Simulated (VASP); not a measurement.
**In: relaxation of cell and atoms with PBEsol**

The system is In.

```xyz
2
Lattice="3.3300 0.0000 0.0000 -1.6650 2.8839 0.0000 0.0000 0.0000 5.4379" Properties=species:S:1:pos:R:3 pbc="T T T"
In    0.0000    1.9226    1.3595
In    1.6650    0.9613    4.0784
```

This isn't the form of In at room conditions, which is tetragonal.

```json
{"Program": "VASP 6.6.1", "Task": "relaxation of cell and atoms", "Functional": "PBEsol", "Potentials or basis": "VASP PAW PBE potentials, release 64 (In_d)", "Cutoff": "500 eV", "k mesh": "7 × 7 × 4", "Occupations": "methfessel-paxton, width 0.1 eV", "Spin": "no spin polarisation", "Dipole correction": "no", "Further INCAR settings": "ALGO = Normal; EDIFF = 1e-07; IBRION = 2; EDIFFG = -0.03; NSW = 80; ISIF = 3"}
```

```
Relaxed volume                        : 25.36 Å³/atom
Relaxed cell                          : a = 3.295 Å, b = 3.295 Å, c = 5.393 Å, α = 90.00°, β = 90.00°, γ = 120.00°
Space group after relaxing (to 0.1 Å) : P6_3/mmc (No. 194)
Energy gained by relaxing             : 2.8 meV/atom
Ionic steps                           : 2
Pressure after relaxing               : 0.1 GPa
Band gap on the k mesh                : zero (bands 13 and 14 overlap by 6.13 eV)
```

The path:
```tsv
step	energy change (eV)	largest force (eV/Å)	pressure (GPa)	volume (Å³)
1	0.0000	0.0000	-1.24	52.22
2	-0.0057	0.0000	0.09	50.71
```

Final structure:
```yaml
crystal:
  lattice:
    - [3.29506, 0.00000, 0.00000]
    - [-1.64753, 2.85361, 0.00000]
    - [0.00000, 0.00000, 5.39337]
  atoms:
    - { symbol: In, position: [0.33333, 0.66667, 0.25000] }
    - { symbol: In, position: [0.66667, 0.33333, 0.75000] }
```

Levels at points of the mesh, in eV from the Fermi level:
```
           k point  band 10  band 11  band 12  band 13  band 14  band 15  band 16  band 17
(0.00, 0.00, 0.00)   -14.37    -9.91    -4.50    -3.66     8.45     8.45    10.34    10.34
(0.00, 0.00, 0.50)   -14.44    -8.48    -8.48     3.03     3.03     9.51     9.51     9.51
```

Wall time 31 s on 1 thread of Intel Xeon 8481C, with other jobs on the host, peak memory 0.16 GiB.

Caveat: the PAW data sets were made with another functional, which shifts forces and pressure a little; spin-orbit coupling is left out, which moves the levels of the heavy elements.
